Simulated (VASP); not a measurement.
Here is a VASP 6.6.1 calculation.

The input INCAR:

```
PREC     = Accurate       # precision mode
ENCUT    = 600            # plane-wave cutoff, eV
EDIFF    = 1E-6           # SCF threshold, eV
ISMEAR   = -1             # smearing method
SIGMA    = 0.05           # smearing width, eV
LREAL    = False          # projectors in reciprocal space
LASPH    = True           # aspherical terms in the spheres
NELM     = 120            # most SCF steps
ALGO     = Normal         # electronic algorithm
ISIF     = 2              # what is computed and relaxed
LWAVE    = False          # write WAVECAR
LCHARG   = False          # write CHGCAR
GGA      = PE             # functional
NBANDS   = 20             # bands
GGA_COMPAT= False
```

Contents of KPOINTS:

```
regular mesh
0
Gamma
  9 9 9
```

The input POSCAR:

```
Al2O3
1.0
    1.5008432480      0.8665122532      5.7090466422
   -1.5008432480      0.8665122532      5.7090466422
    0.0000000000     -1.7330245065      5.7090466422
Al O
2 3
Direct
    0.3066251104      0.3066251104      0.3066251104
    0.8070970421      0.8070970421      0.8070970421
    0.1936237014      0.1936237014      0.1936237014
    0.4178692531      0.4178692531      0.4178692531
    0.9717838730      0.9717838730      0.9717838730
```

Potentials or basis: VASP PAW PBE potentials, release 64 (Al, O).

Run with:

```console
$ cat potpaw_PBE.64/Al/POTCAR potpaw_PBE.64/O/POTCAR > POTCAR
$ mpirun -np 1 vasp_std > vasp.out
```

What does it give for the largest force?

0.004 eV/Å.

What does it give for the pressure?

9.5 GPa.

Estimate the band gap on the k mesh.

4.35 eV.

Forces in eV/Å, atoms in the order of the input:
```
Al   0.000  0.000 -0.002
Al   0.000  0.000 -0.001
O    0.000  0.000 -0.002
O    0.000  0.000  0.004
O    0.000  0.000  0.001
```

Caveat: the cell stands under pressure; an odd mesh through Γ misses points on the zone boundary, where band edges can lie.

Run time: the PBE single point behind this (5 atoms in its input) took 1.9 min of wall time on one MPI rank of Intel Xeon 6975P-C (Granite Rapids). The host was shared, so the time is rough.
